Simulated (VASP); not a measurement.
# SbC2 (I4/mmm) in VASP: relaxation of cell and atoms with PBE

Aim: the relaxation of cell and atoms of SbC2 with PBE.

Program: VASP 6.6.1. These are calculated values, not measurements. Logs are shortened: lines on timing, memory, paths and dates and some standing lists are left out, and cuts for length are marked.

## 1. The cell of the first run

The structure is tetragonal, space group I4/mmm (No. 139). Conventional cell: a = 4.184 Å, b = 4.184 Å, c = 6.154 Å, α = 90.00°, β = 90.00°, γ = 90.00°. Within 3.2 Å of Sb (site symmetry 4/mmm) lie 10 C at 2.44 to 3.03 Å. Within 1.7 Å of C (site symmetry 4mm) lie 1 C at 1.28 Å.

## 2. Relaxation of cell and atoms, PBE

Input file INCAR:

```
PREC     = Accurate       # precision mode
ENCUT    = 600            # plane-wave cutoff, eV
EDIFF    = 1E-6           # SCF threshold, eV
ISMEAR   = 0              # smearing method
SIGMA    = 0.1            # smearing width, eV
LREAL    = F              # projectors in reciprocal space
LASPH    = T              # aspherical terms in the spheres
NELM     = 80             # most SCF steps
ALGO     = Normal         # electronic algorithm
ISIF     = 3              # what is computed and relaxed
LWAVE    = F              # write WAVECAR
LCHARG   = F              # write CHGCAR
GGA      = PE             # functional
IBRION   = 2              # ionic algorithm
NSW      = 100            # ionic steps
EDIFFG   = -0.01          # ionic threshold
```

Input file KPOINTS:

```
regular mesh
0
Gamma
  16 16 16
```

Input file POSCAR:

```
SbC2
1.0
   -2.0921139296      2.0921139296      3.0769732497
    2.0921139296     -2.0921139296      3.0769732497
    2.0921139296      2.0921139296     -3.0769732497
Sb C
1 2
Direct
    0.0000000000      0.0000000000      0.0000000000
    0.6042069027      0.6042069027      0.0000000000
    0.3957930973      0.3957930973      0.0000000000
```

Potentials or basis: VASP PAW PBE potentials, release 64 (Sb, C).

Command:

```console
$ cat potpaw_PBE.64/Sb/POTCAR potpaw_PBE.64/C/POTCAR > POTCAR
$ mpirun -np 1 vasp_std > vasp.out
```

OUTCAR:

```text
PREC = Accurate
   ENCUT = 600
   EDIFF = 1E-6
   ISMEAR = 0
   LREAL = F
   LASPH = T
   NELM = 80
   ISIF = 3
   GGA = PE
   IBRION = 2
   NSW = 100
   EDIFFG = -0.01

 ion  position               nearest neighbor table
   1  0.000  0.000  0.000-   2 2.44   3 2.44
   2  0.604  0.604  0.000-   3 1.28   1 2.44
   3  0.396  0.396  0.000-   2 1.28   1 2.44

  LATTYP: Found a body centered tetragonal cell.
 ALAT       =     4.1842278592
 C/A-ratio  =     1.4707484168

  Lattice vectors:

 A1 = (  -2.0921139296,   2.0921139296,   3.0769732497)
 A2 = (   2.0921139296,  -2.0921139296,   3.0769732497)
 A3 = (   2.0921139296,   2.0921139296,  -3.0769732497)

Analysis of symmetry for initial positions (statically):
=====================================================================
 Subroutine PRICEL returns:
 Original cell was already a primitive cell.

 Routine SETGRP: Setting up the symmetry group for a
 body centered tetragonal supercell.

 Subroutine GETGRP returns: Found 16 space group operations
 (whereof 16 operations were pure point group operations)
 out of a pool of 16 trial point group operations.

The static configuration has the point symmetry D_4h.

Analysis of symmetry for dynamics (positions and initial velocities):
=====================================================================
 Subroutine PRICEL returns:
 Original cell was already a primitive cell.

 Routine SETGRP: Setting up the symmetry group for a
 body centered tetragonal supercell.

 Subroutine GETGRP returns: Found 16 space group operations
 (whereof 16 operations were pure point group operations)
 out of a pool of 16 trial point group operations.

The dynamic configuration has the point symmetry D_4h.

 Subroutine INISYM returns: Found 16 space group operations
 (whereof 16 operations are pure point group operations),
 and found     1 'primitive' translations

----------------------------------------------------------------------------------------

                                     Primitive cell

  volume of cell :      53.8709

  direct lattice vectors                    reciprocal lattice vectors
    -2.092113930  2.092113930  3.076973250     0.000000000  0.238992721  0.162497350
     2.092113930 -2.092113930  3.076973250     0.238992721  0.000000000  0.162497350
     2.092113930  2.092113930 -3.076973250     0.238992721  0.238992721  0.000000000

  length of vectors
     4.268681971  4.268681971  4.268681971     0.289003303  0.289003303  0.337986747

  position of ions in fractional coordinates (direct lattice)
     0.000000000  0.000000000  0.000000000
     0.604206903  0.604206903  0.000000000
     0.395793097  0.395793097  0.000000000

  ion indices of the primitive-cell ions
   primitive index   ion index
                 1           1
                 2           2
                 3           3

----------------------------------------------------------------------------------------

 KPOINTS: regular mesh

Automatic generation of k-mesh.
 Grid dimensions read from file:
 generate k-points for:   16   16   16

 Generating k-lattice:

  Cartesian coordinates                     Fractional coordinates (reciprocal lattice)
     0.000000000  0.014937045  0.010156084     0.062500000  0.000000000 -0.000000000
     0.014937045  0.000000000  0.010156084     0.000000000  0.062500000 -0.000000000
     0.014937045  0.014937045  0.000000000     0.000000000  0.000000000  0.062500000

  Length of vectors
     0.018062706  0.018062706  0.021124172

  Shift w.r.t. Gamma in fractional coordinates (k-lattice)
     0.000000000  0.000000000  0.000000000

 Subroutine IBZKPT returns following result:
 ===========================================

 Found    349 irreducible k-points:

 Following reciprocal coordinates:
            Coordinates               Weight
  0.000000  0.000000  0.000000      1.000000
  0.062500  0.000000 -0.000000      8.000000
  0.125000  0.000000 -0.000000      8.000000
  0.187500  0.000000  0.000000      8.000000
  0.250000  0.000000 -0.000000      8.000000
  0.312500  0.000000 -0.000000      8.000000
[... 16 lines left out ...]
 -0.125000  0.062500 -0.000000     16.000000
 -0.062500  0.062500  0.000000      4.000000
 [... further k-points ...]
   k-points           NKPTS =    349   k-points in BZ     NKDIM =    349   number of bands    NBANDS=     10
   number of dos      NEDOS =    301   number of ions     NIONS =      3
   total plane-waves  NPLWV =  46656
   dimension x,y,z NGX =    36 NGY =   36 NGZ =   36
   dimension x,y,z NGXF=    72 NGYF=   72 NGZF=   72
   ions per type =               1   2
   NGX,Y,Z   is equivalent  to a cutoff of  14.02, 14.02, 14.02 a.u.
   NGXF,Y,Z  is equivalent  to a cutoff of  28.04, 28.04, 28.04 a.u.
 SYSTEM =  unknown system
   PREC   = accura    normal or accurate (medium, high low for compatibility)
   ISTART =      0    job   : 0-new  1-cont  2-samecut
   ICHARG =      2    charge: 1-file 2-atom 10-const
   ISPIN  =      1    spin polarized calculation?
   LNONCOLLINEAR =      F non collinear calculations
   LSORBIT =      F    spin-orbit coupling
   LASPH  =      T    aspherical Exc in radial PAW
   ENCUT  =  600.0 eV  44.10 Ry    6.64 a.u.   8.53  8.53  8.53*2*pi/ulx,y,z
   NELM   =     80;   NELMIN=  2; NELMDL= -5     # of ELM steps
   EDIFF  = 0.1E-05   stopping-criterion for ELM
   LREAL  =      F    real-space projection
   EDIFFG = -.1E-01   stopping-criterion for IOM
   NSW    =    100    number of steps for IOM
   IBRION =      2    ionic relax: 0-MD 1-quasi-New 2-CG
   NFREE  =      1    steps in history (QN), initial steepest desc. (CG)
   ISIF   =      3    stress and relaxation
   ISYM   =      2    0-nonsym 1-usesym 2-fastsym
   POTIM  = 0.5000    time-step for ionic-motion
   TEBEG  =    0.0;   TEEND  =   0.0 temperature during run
   PSTRESS=    0.0 pullay stress
   NELECT =      13.0000    total number of electrons
   NUPDOWN=      -1.0000    fix difference up-down
   EMIN   =  10.00;   EMAX   =-10.00  energy-range for DOS
   EFERMI =   0.00;   METHOD = LEGACY
   ISMEAR =     0;   SIGMA  =   0.10  broadening in eV -4-tet -1-fermi 0-gaus
   EFERMI_NEDOS =   21; number of points for ismear=-14 and -15
   IALGO  =     38    algorithm
   IMIX   =      4    mixing-type and parameters
     AMIX     =   0.40;   BMIX     =  1.00
     AMIX_MAG =   1.60;   BMIX_MAG =  1.00
  volume/ion in A,a.u.               =      17.96       121.18
  Fermi-wavevector in a.u.,A,eV,Ry     =   1.019228  1.926061 14.134070  1.038825
  Thomas-Fermi vector in A             =   2.152730
   LORBIT       =      0    0 simple, 1 ext, 2 COOP (PROOUT), +10 PAW based schemes
   GGA     = PE    functional components
   LHFCALC =     F    Hartree Fock is set to
   AEXX    =    0.0000 exact exchange contribution
   IVDW    =     0    specifies the selected vdW correction
   LEPSILON=     F    determine dielectric tensor
   LRPA    =     F    only Hartree local field effects (RPA)
 conjugate gradient relaxation of ions
 non-spin polarized calculation
 Gauss-broadening in eV      SIGMA  =   0.10
  energy-cutoff  :      600.00
  volume of cell :       53.87
 maximum number of plane-waves:      1833
 NGX is ok and might be reduce to    36
   NGX = 17   NGY = 17   NGZ = 17

--------------------------------------- Ionic step        1  -------------------------------------------

 number of electron      13.0000000 magnetization

 Free energy of the ion-electron system (eV)
  ---------------------------------------------------
  ext. energy  EPLUGINS =         0.00000000
  ---------------------------------------------------
  free energy    TOTEN  =       -17.27719108 eV

  energy without entropy =      -17.26819659  energy(sigma->0) =      -17.27269383

------------------------ aborting loop because EDIFF is reached ----------------------------------------

  FORCE on cell =-STRESS in cart. coord.  units (eV):
  Direction    XX          YY          ZZ          XY          YZ          ZX
  --------------------------------------------------------------------------------------
  -------------------------------------------------------------------------------------
  Total       -0.0613293     -0.0613293     -0.0391898      0.0000000      0.0000000      0.0000000
  in kB       -1.8239977     -1.8239977     -1.1655451      0.0000000      0.0000000      0.0000000
  external PRESSURE =      -1.6045135 kB  Pullay stress =       0.0000000 kB
[... 133 lines left out ...]
  energy  without entropy=      -17.2684044251  energy(sigma->0) =      -17.27295170

--------------------------------------- Ionic step        5  -------------------------------------------

 number of electron      13.0000000 magnetization

 Free energy of the ion-electron system (eV)
  ---------------------------------------------------
  ext. energy  EPLUGINS =         0.00000000
  ---------------------------------------------------
  free energy    TOTEN  =       -17.27754367 eV

  energy without entropy =      -17.26847575  energy(sigma->0) =      -17.27300971

 E-fermi :   5.5512     XC(G=0):  -9.5563

 val. band max:        5.5509185245   @ k =  -0.2500   0.3750   0.1875
 cond. band min:       5.5533195965   @ k =  -0.3125   0.4375   0.1875
 fundamental gap:      0.0024010720
 Fermi energy:         5.5512402609

 k-point     1 :       0.0000    0.0000    0.0000
  band No.  band energies     occupation
      1     -10.1299      2.00000
      2      -4.1992      2.00000
      3      -0.6780      2.00000
      4       1.7827      2.00000
      5       1.7827      2.00000
      6       4.2565      2.00000
      7       7.0287      0.00000
      8       7.0287      0.00000
      9       7.1081      0.00000
     10       7.1081      0.00000
[... 287 lines left out ...]
 k-point    24 :      -0.0625    0.0625    0.0000
  band No.  band energies     occupation
      1     -10.1039      2.00000
      2      -4.2298      2.00000
      3      -0.7290      2.00000
      4       1.7467      2.00000
      5       1.8427      2.00000
      6       4.2826      2.00000
      7       6.6559      0.00000
      8       6.9832      0.00000
      9       7.0239      0.00000
     10       7.0730      0.00000

 [... further k-points ...]

------------------------ aborting loop because EDIFF is reached ----------------------------------------

  FORCE on cell =-STRESS in cart. coord.  units (eV):
  Direction    XX          YY          ZZ          XY          YZ          ZX
  --------------------------------------------------------------------------------------
  -------------------------------------------------------------------------------------
  Total       -0.0256250     -0.0256250      0.0230198      0.0000000      0.0000000      0.0000000
  in kB       -0.7650435     -0.7650435      0.6872644      0.0000000      0.0000000      0.0000000
  external PRESSURE =      -0.2809409 kB  Pullay stress =       0.0000000 kB
[... 18 lines left out ...]
  FREE ENERGIE OF THE ION-ELECTRON SYSTEM (eV)
  ---------------------------------------------------
  free  energy   TOTEN  =       -17.2775436719 eV

  energy  without entropy=      -17.2684757517  energy(sigma->0) =      -17.27300971

 reached required accuracy - stopping structural energy minimisation
```

Run time: 6.5 min. Hardware: 1 thread of Intel Xeon Platinum 8488C (Sapphire Rapids), shared host; peak memory 0.41 GiB.

Results:

```yaml
Free_energy: -17.2775 eV
Relaxed_volume: 17.89 Å³/atom
Relaxed_cell: a = 4.262 Å, b = 4.262 Å, c = 4.262 Å, α = 121.27°, β = 121.27°, γ = 87.81°
Space_group_after_relaxing_to_0.1_Å: I4/mmm (No. 139)
Energy_gained_by_relaxing: 0.1 meV/atom
Ionic_steps: 5
Pressure_after_relaxing: 0.0 GPa
Band_gap_on_the_k_mesh: zero (an odd number of electrons rules out a gap without spin polarisation)
```

Stress tensor (GPa, compression positive):
```
-0.08  0.00  0.00
 0.00 -0.08  0.00
 0.00  0.00  0.07
```

The path:
| step | energy change (eV) | largest force (eV/Å) | pressure (GPa) | volume (Å³) |
| --- | --- | --- | --- | --- |
| 1 | 0.0000 | 0.1245 | -0.16 | 53.87 |
| 2 | 0.0025 | 0.5994 | -0.86 | 53.73 |
| 3 | -0.0002 | 0.0181 | -0.30 | 53.84 |
| 4 | -0.0003 | 0.0064 | 0.10 | 53.58 |
| 5 | -0.0004 | 0.0008 | -0.03 | 53.66 |

Final structure:
```
CELL_PARAMETERS angstrom
-2.09013 2.09013 3.07102
2.09013 -2.09013 3.07102
2.09013 2.09013 -3.07102
ATOMIC_POSITIONS crystal
Sb 0.00000 0.00000 0.00000
C 0.60454 0.60454 0.00000
C 0.39546 0.39546 0.00000
```

Caveat: spin-orbit coupling is left out, which moves the levels of the heavy elements; this functional lacks dispersion, which binds layers or chains, so the pressure and a relaxed spacing across them are unreliable; an odd number of electrons without spin polarisation forces a metal; a magnetic or distorted state may lie lower.
